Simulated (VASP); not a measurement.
A run of VASP 6.6.1:

Contents of POSCAR:

```
BAs
1.0
    3.3620100000      0.0000000000      0.0000000000
   -1.6810050000      2.9115860000      0.0000000000
    0.0000000000      0.0000000000     15.0000000000
B As
1 1
Direct
    0.3333330000      0.6666670000      0.5000000000
    0.6666670000      0.3333330000      0.5000000000
```

INCAR.step1

```
SYSTEM = BAs
ALGO = Normal ; EDIFF = 1E-5
ENCUT = 420 ; GGA = PE
GGA_COMPAT = .FALSE. ; ISIF = 2
ISMEAR = -1 ; LASPH = .TRUE.
LCHARG = .FALSE. ; LREAL = .FALSE.
LWAVE = .TRUE. ; NBANDS = 11
NELM = 120 ; NELMDL = -8
PREC = Accurate ; SIGMA = 0.05
```

INCAR.step2

```
SYSTEM = BAs
ALGO = Normal ; EDIFF = 1E-6
ENCUT = 420 ; GGA = PE
GGA_COMPAT = .FALSE. ; HFSCREEN = 0.2079
ISIF = 2 ; ISMEAR = -1
ISTART = 1 ; LASPH = .TRUE.
LCHARG = .FALSE. ; LHFCALC = .TRUE.
LREAL = .FALSE. ; LWAVE = .FALSE.
NBANDS = 11 ; NELM = 120
PREC = Accurate ; PRECFOCK = Normal
SIGMA = 0.05
```

The input KPOINTS:

```
k-points
0
G
  9 9 1
  0 0 0
```

Potentials or basis: VASP PAW PBE potentials, release 64 (B, As).

Launch:

```sh
$ cat potpaw_PBE.64/B/POTCAR potpaw_PBE.64/As/POTCAR > POTCAR
$ cp INCAR.step1 INCAR
$ mpirun -np 1 vasp_std > vasp.out
$ cp INCAR.step2 INCAR
$ mpirun -np 1 vasp_std > vasp.out
```

Hardware: 1 thread of Intel(R) Xeon(R) Processor (Emerald Rapids), with other jobs on the host.

Question: How long does it take, and how much memory?

Answer: Wall time 6.9 min on 1 thread of Intel(R) Xeon(R) Processor (Emerald Rapids), on a shared host, peak memory 0.34 GiB. Counts: k points 12.
